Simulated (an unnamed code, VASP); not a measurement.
**Sr2GaIrO6 in VASP and in the unnamed code**

File POSCAR:

```
Sr2GaIrO6
1.0
    0.0000000000      5.5178500000      0.0000000000
    5.5178500000      0.0000000000      0.0000000000
    2.7589250000      2.7589250000     -3.9067040000
Sr Ga Ir O
2 1 1 6
Direct
    0.7500000000      0.2500000000      0.5000000000
    0.2500000000      0.7500000000      0.5000000000
    0.0000000000      0.0000000000      0.0000000000
    0.5000000000      0.5000000000      0.0000000000
    0.2499000000      0.2499000000      0.5002000000
    0.7501000000      0.7501000000      0.4998000000
    0.2327000000      0.2671000000      0.0000000000
    0.2671000000      0.7673000000      0.0000000000
    0.7673000000      0.7329000000      0.0000000000
    0.7329000000      0.2327000000      0.0000000000
```

Contents of INCAR.step1:

```
ALGO     = Normal         # electronic algorithm
EDIFF    = 1E-5           # SCF threshold, eV
ENCUT    = 770            # plane-wave cutoff, eV
GGA      = PE             # functional
GGA_COMPAT= F            
ISMEAR   = -1             # smearing method
LASPH    = T              # aspherical terms in the spheres
LCHARG   = F              # write CHGCAR
LREAL    = F              # projectors in reciprocal space
LWAVE    = T              # write WAVECAR
NBANDS   = 54             # bands
NELM     = 120            # most SCF steps
PREC     = Accurate       # precision mode
SIGMA    = 0.1            # smearing width, eV
```

INCAR.step2

```
ALGO     = Normal         # electronic algorithm
EDIFF    = 1E-6           # SCF threshold, eV
ENCUT    = 770            # plane-wave cutoff, eV
GGA_COMPAT= F            
ISIF     = 2              # what is computed and relaxed
ISMEAR   = -1             # smearing method
ISTART   = 1            
LASPH    = T              # aspherical terms in the spheres
LCHARG   = F              # write CHGCAR
LMIXTAU  = T            
LREAL    = F              # projectors in reciprocal space
LWAVE    = F              # write WAVECAR
METAGGA  = R2SCAN         # meta-GGA
NBANDS   = 54             # bands
NELM     = 120            # most SCF steps
PREC     = Accurate       # precision mode
SIGMA    = 0.1            # smearing width, eV
```

The input KPOINTS:

```
k-points
0
Gamma
  5 5 5
```

Input for the unnamed code:

```yaml
crystal:
  lattice:
    - [0.0, 5.51785, 0.0]
    - [5.51785, 0.0, 0.0]
    - [2.758925, 2.758925, -3.906704]
  atoms:
    - { symbol: Sr, position: [0.75, 0.25, 0.5] }
    - { symbol: Sr, position: [0.25, 0.75, 0.5] }
    - { symbol: Ga, position: [0.0, 0.0, 0.0] }
    - { symbol: Ir, position: [0.5, 0.5, 0.0] }
    - { symbol: O, position: [0.2499, 0.2499, 0.5002] }
    - { symbol: O, position: [0.7501, 0.7501, 0.4998] }
    - { symbol: O, position: [0.2327, 0.2671, 0.0] }
    - { symbol: O, position: [0.2671, 0.7673, 0.0] }
    - { symbol: O, position: [0.7673, 0.7329, 0.0] }
    - { symbol: O, position: [0.7329, 0.2327, 0.0] }
  symmetry: { tolerance: 0.0003 }
kpoints:
  mp_grid: { grid: [5, 5, 5], shift: [0, 0, 0] }
magnetization:
  spin_polarized: false
scf:
  occupations: { method: fermi_dirac }
hamiltonian:
  pseudopotentials: { kind: paw }
  xc: r2scan
basis:
  ecutwfc: 500
output:
  forces: true
  stress: true
  eigenvalues: true
accuracy: high
```

Alike in both runs: task single point; functional r2SCAN; k mesh 5 × 5 × 5; no spin polarisation.

|  | VASP | unnamed code |
| --- | --- | --- |
| version | VASP 6.6.1 | unnamed code |
| potentials or method | VASP PAW PBE potentials, release 64 (Sr_sv, Ga_d, Ir_sv_GW, O) | PAW plane waves |
| plane-wave cutoff (eV) | 770 | 500 |
| occupations | fermi-dirac, width 0.1 eV | fermi-dirac |
| valence electrons in the cell | 86 | 86 |

```csv
,VASP,unnamed code,unnamed code less VASP
gap on the k mesh at the Fermi level (eV),none,none,-
pressure (GPa),1.2,0.5,-0.70
"traceless stress, the component that is largest in VASP (GPa)",0.29,0.26,-0.021
rms of the force components (eV/Å),0.050,0.075,+0.0243
```

VASP's potentials were made for PBE, not for r2SCAN. Atom by atom the forces differ by 0.025 eV/Å (rms over components). A gap of «none» marks a metal or a gap that the smearing closes.

Spin-orbit coupling is off throughout.

Time and hardware:

- unnamed code: 16 s of wall time on 1 thread of an Intel Xeon 6975P-C (Granite Rapids), started by `dft run input.yaml --threads 1 --pin off --max-ram 2560MiB --backend cpu --events-out ev --progress --plain --runs-dir out`.

Each time is that of a single run on a shared host, so it is rough. A time includes anything else that the run computed. The unnamed code was a development build. These times show the scale of the cost.
